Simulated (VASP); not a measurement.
Input of a VASP 6.6.1 run:

INCAR

```
SYSTEM = Li3ZrN2
PREC = Accurate
ENCUT = 750
EDIFF = 1E-6
ISMEAR = 0
SIGMA = 0.15
LREAL = .FALSE.
LASPH = .TRUE.
NELM = 120
ALGO = Normal
ISIF = 2
LWAVE = .FALSE.
LCHARG = .FALSE.
GGA = PE
NBANDS = 24
GGA_COMPAT = .FALSE.
```

The input KPOINTS:

```
regular mesh
0
G
  4 4 4
  0 0 0
```

The input POSCAR:

```
Li3ZrN2
1.0
   -2.3942639091      2.3942639091      3.3147628458
    2.3942639091     -2.3942639091      3.3147628458
    2.3942639091      2.3942639091     -3.3147628458
Li Zr N
3 1 2
Direct
    0.5000000000      0.0000000000      0.5000000000
    0.0000000000      0.5000000000      0.5000000000
    0.5000000000      0.5000000000      0.0000000000
    0.0000000000      0.0000000000      0.0000000000
    0.7500000000      0.2500000000      0.5000000000
    0.2500000000      0.7500000000      0.5000000000
```

Potentials or basis: VASP PAW PBE potentials, release 64 (Li_sv, Zr_sv, N).

Launch:

```console
$ cat potpaw_PBE.64/Li_sv/POTCAR potpaw_PBE.64/Zr_sv/POTCAR potpaw_PBE.64/N/POTCAR > POTCAR
$ mpirun -np 1 vasp_std > vasp.out
```

(1) Predict the pressure.

(2) Predict the band gap on the k mesh.

Results:

(1) 0.1 GPa.

(2) zero (an odd number of electrons rules out a gap without spin polarisation).

Caveat: the k points lie up to 0.40 Å⁻¹ apart, too coarse for converged energies and pressures of a metal.

The PBE single point behind this (6 atoms in its input) needed 73 s of wall time on one MPI rank of Intel Xeon 8481C. The host was shared with other jobs, which can slow a run.
